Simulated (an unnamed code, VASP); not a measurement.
**Two plane-wave programs on Cs**

```xyz
1
Lattice="-3.0225 3.2492 3.0225 3.0225 -3.2492 3.0225 3.0225 3.2492 -3.0225" Properties=species:S:1:pos:R:3 pbc="T T T"
Cs    0.0000    0.0000    0.0000
```

Change from the starting cell: strain +0.0750 x Voigt [0, 1, 0, 0, 0, 0], atoms carried along.

Alike in both runs: task single point; functional PBE; k mesh 12 × 12 × 12; occupations gaussian, width 0.15 eV; no spin polarisation.

|  | VASP | unnamed code |
| --- | --- | --- |
| version | VASP 6.6.1 | unnamed code |
| potentials or method | VASP PAW PBE potentials, release 64 (Cs_sv) | scalar-relativistic, plane waves, PAW |
| plane-wave cutoff (eV) | 520 | 420 |
| valence electrons in the cell | 9 | 9 |

|  | VASP | unnamed code | unnamed code less VASP |
| --- | --- | --- | --- |
| gap on the k mesh at the Fermi level (eV) | none | none | - |
| pressure (GPa) | 0.0 | 0.0 | +0.01 |

A gap of «none» marks a metal or a gap that the smearing closes.

Neither program's run includes spin-orbit coupling.
